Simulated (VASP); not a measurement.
C:

```xyz
3
Lattice="3.3438 0.0000 0.0000 -1.6719 2.8958 0.0000 0.0000 0.0000 2.0498" Properties=species:S:1:pos:R:3 pbc="T T T"
C     0.0000    0.0000    0.0000
C     0.0000    1.9306    1.0249
C     1.6719    0.9653    1.0249
```

- Program: VASP 6.6.1
- Task: relaxation of cell and atoms
- Functional: BLYP
- Potentials or basis: VASP PAW PBE potentials, release 64 (C_h)
- Cutoff: 1300 eV
- k mesh: 11 × 11 × 15
- Occupations: fermi-dirac, width 0.1 eV
- Spin: no spin polarisation

At the start: pressure 18.3 GPa; volume 6.62 Å³/atom.

**Question.** Where does the relaxation end?

**Answer.** Over 19 steps the energy falls by 3464.7 meV/atom and the volume is 10.60 Å³/atom (+60.2 %); space group P6/mmm (No. 191, to 0.1 Å) before and after.

The path:
| step | energy change (eV) | largest force (eV/Å) | pressure (GPa) | volume (Å³) |
| --- | --- | --- | --- | --- |
| 1 | 0.0000 | 0.0000 | 18.30 | 19.85 |
| 2 | -0.1945 | 0.0000 | -0.08 | 22.09 |
| 3 | -0.2114 | 0.0000 | -6.65 | 23.23 |
| 4 | -0.4293 | 0.0000 | -12.22 | 23.84 |
| 5 | -1.9169 | 0.0000 | -22.99 | 24.94 |
| 6 | -1.3907 | 0.0000 | 249.90 | 22.78 |
| 7 | -2.8327 | 0.0000 | -29.28 | 25.02 |
| 8 | -9.2557 | 0.0000 | 3.19 | 24.53 |
| 9 | -8.8704 | 0.0000 | 88.22 | 23.83 |
| 10 | -9.6868 | 0.0000 | 38.04 | 24.22 |
| 11 | -9.6183 | 0.0000 | 48.85 | 24.13 |
| 12 | -9.9314 | 0.0000 | 3.64 | 26.48 |
| 13 | -9.9433 | 0.0000 | 10.29 | 26.06 |
| 14 | -10.1352 | 0.0000 | 7.20 | 27.28 |
| 15 | -10.3833 | 0.0000 | 1.57 | 30.78 |
| 16 | -10.3939 | 0.0000 | 0.59 | 31.64 |
| 17 | -10.3941 | 0.0000 | 0.45 | 31.76 |
| 18 | -10.3939 | 0.0000 | -0.76 | 31.87 |
| 19 | -10.3942 | 0.0000 | -0.02 | 31.80 |

Final structure:
```xyz
3
Lattice="5.3567 0.0000 0.0000 -2.6784 4.6391 0.0000 0.0000 0.0000 1.2797" Properties=species:S:1:pos:R:3 pbc="T T T"
C     0.0000    0.0000    0.0000
C     0.0000    3.0927    0.6398
C     2.6784    1.5464    0.6398
```

Caveat: the volume moved by over 15 % at a fixed basis, so the end points are rough; the PAW data sets were made with another functional, which shifts forces and pressure a little.

Timing: the BLYP cell relaxation behind this (3 atoms in its input) took 9 min of wall time on one MPI rank of Intel Xeon Platinum 8488C (Sapphire Rapids). Command: `mpirun -np 1 vasp_std > vasp.out`. The host was shared with other jobs, which can slow a run.
